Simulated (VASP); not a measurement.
Input of a VASP 6.6.1 run:

Contents of POSCAR:

```
AlCo
1.0
    2.8164188458      0.0000000000      0.0000000000
    0.0000000000      2.8164188458      0.0000000000
    0.0000000000      0.0000000000      2.8164188458
Co Al
1 1
Direct
    0.0000000000      0.0000000000      0.0000000000
    0.5000000000      0.5000000000      0.5000000000
```

The input INCAR.step1:

```
SYSTEM = AlCo
PREC = Accurate ; ENCUT = 660
ISMEAR = 0 ; SIGMA = 0.1
LREAL = .False. ; LASPH = .True.
NELM = 120 ; NBANDS = 13
GGA = PE ; ALGO = Normal
EDIFF = 1E-5 ; LWAVE = .True.
LCHARG = .False. ; GGA_COMPAT = .False.
```

Contents of INCAR.step2:

```
SYSTEM = AlCo
PREC = Accurate ; ENCUT = 660
EDIFF = 1E-6 ; ISMEAR = 0
SIGMA = 0.1 ; LREAL = .False.
LASPH = .True. ; NELM = 120
ALGO = Normal ; ISIF = 2
LWAVE = .False. ; LCHARG = .False.
METAGGA = R2SCAN ; LMIXTAU = .True.
LUSE_VDW = .True. ; IVDW_NL = 2
BPARAM = 11.95 ; CPARAM = 0.0093
NBANDS = 13 ; ISTART = 1
GGA_COMPAT = .False.
```

KPOINTS

```
Automatic mesh
0
Gamma
  14 14 14
  0 0 0
```

Potentials or basis: VASP PAW PBE potentials, release 64 (Co, Al).

Command:

```bash
$ cat potpaw_PBE.64/Co/POTCAR potpaw_PBE.64/Al/POTCAR > POTCAR
$ cp INCAR.step1 INCAR
$ mpirun -np 1 vasp_std > vasp.out
$ cp INCAR.step2 INCAR
$ mpirun -np 1 vasp_std > vasp.out
```

(1) Estimate the band gap on the k mesh.

(2) Estimate the pressure.

## Answers

(1) zero (bands 6 and 7 overlap by 2.53 eV).

(2) 0.1 GPa.

Caveat: the PAW data sets were made with another functional, which shifts forces and pressure a little; the run has no spin polarisation.

The VASP run behind this (2 atoms in its input) needed 64 s of wall time on one MPI rank of Intel Xeon (Emerald Rapids). The host was shared with other jobs.
